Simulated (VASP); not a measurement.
# SmO3 (Pmmm) in VASP: further runs, part 2 of 2

VASP 6.6.1. Earlier steps stand in the parts before.

## Step 3: Single point, PBE

Contents of INCAR:

```
SYSTEM = SmO3
PREC     = Accurate       ! precision mode
ENCUT    = 600            ! plane-wave cutoff, eV
EDIFF    = 1E-6           ! SCF threshold, eV
ISMEAR   = 0              ! smearing method
SIGMA    = 0.1            ! smearing width, eV
LREAL    = .FALSE.        ! projectors in reciprocal space
LASPH    = .TRUE.         ! aspherical terms in the spheres
NELM     = 200            ! most SCF steps
ALGO     = Normal         ! electronic algorithm
ISIF     = 2              ! what is computed and relaxed
LWAVE    = .FALSE.        ! write WAVECAR
LCHARG   = .FALSE.        ! write CHGCAR
GGA      = PE             ! functional
NBANDS   = 22             ! bands
GGA_COMPAT= .FALSE.      
LMAXMIX  = 6              ! l up to which the mixer works
```

Contents of KPOINTS:

```
Automatic mesh
0
G
  10 10 8
  0 0 0
```

Contents of POSCAR:

```
SmO3
1.0
    4.4059692000      0.0000000000      0.0000000000
    0.0000000000      4.6241452850      0.0000000000
    0.0000000000      0.0000000000      7.2276941038
Sm O
1 3
Direct
    0.0000000000      0.0000000000      0.0000000000
    0.8375339347      0.5000000000      0.0000000000
    0.5000000000      0.0000000000      0.0000000000
    0.1624660653      0.5000000000      0.0000000000
```

Potentials or basis: VASP PAW PBE potentials, release 64 (Sm_3, O), 4f in core.

Started as:

```sh
cat potpaw_PBE.64/Sm_3/POTCAR potpaw_PBE.64/O/POTCAR > POTCAR
mpirun -np 1 vasp_std > vasp.out
```

OUTCAR:

```text
SYSTEM = SmO3
   PREC = Accurate
   ENCUT = 600
   EDIFF = 1E-6
   ISMEAR = 0
   LREAL = .FALSE.
   LASPH = .TRUE.
   NELM = 200
   ISIF = 2
   GGA = PE

 ion  position               nearest neighbor table
   1  0.000  0.000  0.000-   3 2.20   3 2.20   4 2.42   2 2.42   4 2.42   2 2.42
   2  0.838  0.500  0.000-   4 1.43   1 2.42   1 2.42
   3  0.500  0.000  0.000-   1 2.20   1 2.20
   4  0.162  0.500  0.000-   2 1.43   1 2.42   1 2.42

  LATTYP: Found a simple orthorhombic cell.
 ALAT       =     4.4059692000
 B/A-ratio  =     1.0495182955
 C/A-ratio  =     1.6404322808

  Lattice vectors:

 A1 = (   4.4059692000,   0.0000000000,   0.0000000000)
 A2 = (   0.0000000000,   4.6241452850,   0.0000000000)
 A3 = (   0.0000000000,   0.0000000000,   7.2276941038)

Analysis of symmetry for initial positions (statically):
=====================================================================
 Subroutine PRICEL returns:
 Original cell was already a primitive cell.

 Routine SETGRP: Setting up the symmetry group for a
 simple orthorhombic supercell.

 Subroutine GETGRP returns: Found  8 space group operations
 (whereof  8 operations were pure point group operations)
 out of a pool of  8 trial point group operations.

The static configuration has the point symmetry D_2h.

Analysis of symmetry for dynamics (positions and initial velocities):
=====================================================================
 Subroutine PRICEL returns:
 Original cell was already a primitive cell.

 Routine SETGRP: Setting up the symmetry group for a
 simple orthorhombic supercell.

 Subroutine GETGRP returns: Found  8 space group operations
 (whereof  8 operations were pure point group operations)
 out of a pool of  8 trial point group operations.

The dynamic configuration has the point symmetry D_2h.

 Subroutine INISYM returns: Found  8 space group operations
 (whereof  8 operations are pure point group operations),
 and found     1 'primitive' translations

----------------------------------------------------------------------------------------

                                     Primitive cell

  volume of cell :     147.2559

  direct lattice vectors                    reciprocal lattice vectors
     4.405969200  0.000000000  0.000000000     0.226964819  0.000000000  0.000000000
     0.000000000  4.624145285  0.000000000     0.000000000  0.216256181  0.000000000
     0.000000000  0.000000000  7.227694104     0.000000000  0.000000000  0.138356713

  length of vectors
     4.405969200  4.624145285  7.227694104     0.226964819  0.216256181  0.138356713

  position of ions in fractional coordinates (direct lattice)
     0.000000000  0.000000000  0.000000000
     0.837533935  0.500000000  0.000000000
     0.500000000  0.000000000  0.000000000
     0.162466065  0.500000000  0.000000000

  ion indices of the primitive-cell ions
   primitive index   ion index
                 1           1
                 2           2
                 3           3
                 4           4

----------------------------------------------------------------------------------------

 KPOINTS: Automatic mesh

Automatic generation of k-mesh.
 Grid dimensions read from file:
 generate k-points for:   10   10    8

 Generating k-lattice:

  Cartesian coordinates                     Fractional coordinates (reciprocal lattice)
     0.022696482  0.000000000  0.000000000     0.100000000  0.000000000  0.000000000
     0.000000000  0.021625618  0.000000000     0.000000000  0.100000000  0.000000000
     0.000000000  0.000000000  0.017294589     0.000000000  0.000000000  0.125000000

  Length of vectors
     0.022696482  0.021625618  0.017294589

  Shift w.r.t. Gamma in fractional coordinates (k-lattice)
     0.000000000  0.000000000  0.000000000

 Subroutine IBZKPT returns following result:
 ===========================================

 Found    180 irreducible k-points:

 Following reciprocal coordinates:
            Coordinates               Weight
  0.000000  0.000000  0.000000      1.000000
  0.100000  0.000000  0.000000      2.000000
  0.200000  0.000000  0.000000      2.000000
  0.300000  0.000000  0.000000      2.000000
  0.400000  0.000000  0.000000      2.000000
  0.500000  0.000000  0.000000      1.000000
[... 16 lines left out ...]
  0.400000  0.300000  0.000000      4.000000
  0.500000  0.300000  0.000000      2.000000
 [... further k-points ...]
   k-points           NKPTS =    180   k-points in BZ     NKDIM =    180   number of bands    NBANDS=     22
   number of dos      NEDOS =    301   number of ions     NIONS =      4
   total plane-waves  NPLWV =  86400
   dimension x,y,z NGX =    36 NGY =   40 NGZ =   60
   dimension x,y,z NGXF=    72 NGYF=   80 NGZF=  120
   ions per type =               1   3
   NGX,Y,Z   is equivalent  to a cutoff of  13.58, 14.38, 13.80 a.u.
   NGXF,Y,Z  is equivalent  to a cutoff of  27.17, 28.76, 27.60 a.u.
 SYSTEM =  SmO3
   PREC   = accura    normal or accurate (medium, high low for compatibility)
   ISTART =      0    job   : 0-new  1-cont  2-samecut
   ICHARG =      2    charge: 1-file 2-atom 10-const
   ISPIN  =      1    spin polarized calculation?
   LNONCOLLINEAR =      F non collinear calculations
   LSORBIT =      F    spin-orbit coupling
   LASPH  =      T    aspherical Exc in radial PAW
   ENCUT  =  600.0 eV  44.10 Ry    6.64 a.u.   8.80  9.24 14.44*2*pi/ulx,y,z
   NELM   =    200;   NELMIN=  2; NELMDL= -5     # of ELM steps
   EDIFF  = 0.1E-05   stopping-criterion for ELM
   LREAL  =      F    real-space projection
   EDIFFG = 0.1E-04   stopping-criterion for IOM
   NSW    =      0    number of steps for IOM
   IBRION =     -1    ionic relax: 0-MD 1-quasi-New 2-CG
   NFREE  =      0    steps in history (QN), initial steepest desc. (CG)
   ISIF   =      2    stress and relaxation
   ISYM   =      2    0-nonsym 1-usesym 2-fastsym
   POTIM  = 0.5000    time-step for ionic-motion
   TEBEG  =    0.0;   TEEND  =   0.0 temperature during run
   PSTRESS=    0.0 pullay stress
   NELECT =      29.0000    total number of electrons
   NUPDOWN=      -1.0000    fix difference up-down
   EMIN   =  10.00;   EMAX   =-10.00  energy-range for DOS
   EFERMI =   0.00;   METHOD = LEGACY
   ISMEAR =     0;   SIGMA  =   0.10  broadening in eV -4-tet -1-fermi 0-gaus
   EFERMI_NEDOS =   21; number of points for ismear=-14 and -15
   IALGO  =     38    algorithm
   IMIX   =      4    mixing-type and parameters
     AMIX     =   0.40;   BMIX     =  1.00
     AMIX_MAG =   1.60;   BMIX_MAG =  1.00
  volume/ion in A,a.u.               =      36.81       248.43
  Fermi-wavevector in a.u.,A,eV,Ry     =   0.952467  1.799902 12.343115  0.907193
  Thomas-Fermi vector in A             =   2.081032
   LORBIT       =      0    0 simple, 1 ext, 2 COOP (PROOUT), +10 PAW based schemes
   GGA     = PE    functional components
   LHFCALC =     F    Hartree Fock is set to
   AEXX    =    0.0000 exact exchange contribution
   IVDW    =     0    specifies the selected vdW correction
   LEPSILON=     F    determine dielectric tensor
   LRPA    =     F    only Hartree local field effects (RPA)
 non-spin polarized calculation
 Gauss-broadening in eV      SIGMA  =   0.10
  energy-cutoff  :      600.00
  volume of cell :      147.26
 maximum number of plane-waves:      4952
 NGX is ok and might be reduce to    36
   NGX = 17   NGY = 19   NGZ = 29

 number of electron      29.0000000 magnetization

 Free energy of the ion-electron system (eV)
  ---------------------------------------------------
  ext. energy  EPLUGINS =         0.00000000
  ---------------------------------------------------
  free energy    TOTEN  =       -24.71514419 eV

  energy without entropy =      -24.67238463  energy(sigma->0) =      -24.69376441

 E-fermi :  -1.7857     XC(G=0):  -5.1565

 val. band max:       -1.7876010201   @ k =   0.3000   0.0000   0.0000
 cond. band min:      -1.7427746202   @ k =   0.0000   0.4000   0.3750
 fundamental gap:      0.0448263999
 Fermi energy:        -1.7857178065

 k-point     1 :       0.0000    0.0000    0.0000
  band No.  band energies     occupation
      1     -41.9101      2.00000
      2     -23.8318      2.00000
      3     -21.7322      2.00000
      4     -21.4896      2.00000
      5     -21.1845      2.00000
      6     -17.7253      2.00000
[... 574 lines left out ...]
      6     -16.1599      2.00000
[... 14 lines left out ...]
     21       4.5644      0.00000
     22       4.8834      0.00000

 [... further k-points ...]

------------------------ aborting loop because EDIFF is reached ----------------------------------------

  FORCE on cell =-STRESS in cart. coord.  units (eV):
  Direction    XX          YY          ZZ          XY          YZ          ZX
  --------------------------------------------------------------------------------------
  -------------------------------------------------------------------------------------
  Total        0.8709821      0.2317362     -0.0835152      0.0000000      0.0000000      0.0000000
  in kB        9.4764816      2.5213425     -0.9086642      0.0000000      0.0000000      0.0000000
  external PRESSURE =       3.6963866 kB  Pullay stress =       0.0000000 kB

 VOLUME and BASIS-vectors are now :
 -----------------------------------------------------------------------------
  energy-cutoff  :      600.00
  volume of cell :      147.26
      direct lattice vectors                 reciprocal lattice vectors
     4.405969200  0.000000000  0.000000000     0.226964819  0.000000000  0.000000000
     0.000000000  4.624145285  0.000000000     0.000000000  0.216256181  0.000000000
     0.000000000  0.000000000  7.227694104     0.000000000  0.000000000  0.138356713

 POSITION                                       TOTAL-FORCE (eV/Angst)
 -----------------------------------------------------------------------------------
      0.00000      0.00000      0.00000        -0.000000      0.000000      0.000000
      3.69015      2.31207      0.00000        -0.312477     -0.000000     -0.000000
      2.20298      0.00000      0.00000        -0.000000      0.000000      0.000000
      0.71582      2.31207      0.00000         0.312477      0.000000      0.000000
 -----------------------------------------------------------------------------------
    total drift:                                0.000000      0.000000     -0.000000

  FREE ENERGIE OF THE ION-ELECTRON SYSTEM (eV)
  ---------------------------------------------------
  free  energy   TOTEN  =       -24.7151441912 eV

  energy  without entropy=      -24.6723846331  energy(sigma->0) =      -24.69376441
```

Run time: 5.6 min. Hardware: 1 thread of Intel Xeon 6975P-C (Granite Rapids), shared host; peak memory 0.73 GiB.

What came out:

* Free energy: -24.7151 eV
* Pressure: 0.4 GPa
* Largest force: 0.312 eV/Å
* Band gap on the k mesh: zero (an odd number of electrons rules out a gap without spin polarisation)

Forces on the atoms (eV/Å):
```
Sm   0.000  0.000  0.000
O   -0.312  0.000  0.000
O    0.000  0.000  0.000
O    0.312  0.000  0.000
```

Stress tensor (GPa, compression positive):
```
 0.95  0.00  0.00
 0.00  0.25  0.00
 0.00  0.00 -0.09
```

Caveat: spin-orbit coupling is left out, which moves the levels of the heavy elements; the 4f electrons are frozen in the core, so they carry no moment and show no levels; an odd number of electrons without spin polarisation forces a metal; a magnetic or distorted state may lie lower; the run has no spin polarisation. Spin polarisation is off, so any magnetic state and its effect on volume and gap are missing.

The gap in the log of VASP goes by the Fermi energy; the results here count the filled bands.